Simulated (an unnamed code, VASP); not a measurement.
# Two plane-wave programs on Cl

```xyz
1
Lattice="2.3194 0.0000 0.0000 0.0000 3.6400 0.0000 0.0000 0.0000 3.6526" Properties=species:S:1:pos:R:3 pbc="T T T"
Cl    0.0000    0.0000    1.8263
```

Alike in both runs: functional PBE; k mesh 24 × 16 × 16; occupations gaussian, width 0.1 eV; no spin polarisation.

The unnamed code relaxed the structure, and its values are those at the end. VASP's run is a single point on that final structure, the one shown.

|  | VASP | unnamed code |
| --- | --- | --- |
| version | VASP 6.6.1 | unnamed code |
| potentials or method | VASP PAW PBE potentials, release 64 (Cl) | scalar-relativistic, plane waves, PAW |
| plane-wave cutoff (eV) | 500 | 420 |
| valence electrons in the cell | 7 | 7 |

VASP gave:

* gap on the k mesh at the Fermi level (eV): none
* pressure (GPa): -0.1

Question: Estimate the unnamed code's values.

Answer: gap on the k mesh at the Fermi level (eV): none; pressure (GPa): 0.0.

A gap of «none» marks a metal or a gap that the smearing closes.

Run times:

|  | unnamed code | VASP |
| --- | --- | --- |
| wall time | 43 s | not given |
| run on | 1 thread | 1 core |
| processor | Intel Xeon at 2.7 GHz | Intel Xeon 6975P-C (Granite Rapids) |
| launch command | `dft run input.yaml --threads 1 --pin off --max-ram 2560MiB --backend cpu --events-out ev --progress --plain --runs-dir out` | `mpirun -np 1 vasp_std > vasp.out` |

Each time is that of a single run on a shared host, so it is rough. The unnamed code's time covers its whole relaxation, of 2 steps. The unnamed code was a development build. These times show the scale of the cost.
